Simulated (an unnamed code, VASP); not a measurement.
**TiN: VASP beside the unnamed code**

```
Ti N
1.0
     0.00000    2.08589    2.08589
     2.08589    0.00000    2.08589
     2.08589    2.08589    0.00000
Ti N
1 1
Direct
  0.00000 0.00000 0.00000
  0.50000 0.50000 0.50000
```

Alike in both runs: functional LDA; k mesh 18 × 18 × 18; occupations gaussian, width 0.1 eV; no spin polarisation.

The unnamed code relaxed the structure, and its values are those at the end. VASP's run is a single point on that final structure, the one shown.

|  | VASP | unnamed code |
| --- | --- | --- |
| version | VASP 6.6.1 | unnamed code |
| potentials or method | VASP PAW LDA potentials, release 64 (Ti_sv, N), cutoff 520 eV | scalar-relativistic, plane waves, PAW |
| valence electrons in the cell | 17 | 17 |

```tsv
	VASP	unnamed code	unnamed code less VASP
gap on the k mesh at the Fermi level (eV)	none	none	-
pressure (GPa)	1.0	0.0	-1.03
```

LDA's correlation is that of Perdew and Zunger in VASP and of Perdew and Wang (1992) in the unnamed code. A gap of «none» marks a metal or a gap that the smearing closes.

How long it took:

- unnamed code: 2.2 s of wall time on 4 threads of an Intel Xeon 6975P-C (Granite Rapids), started by `dft run input.yaml --threads 4 --pin off --max-ram 10240MiB --backend cpu --events-out ev --progress --plain --runs-dir out`.

Each run was timed once on a host shared with other jobs, which can slow it. The unnamed code's time covers its whole relaxation, of 4 steps. The unnamed code was a development build.
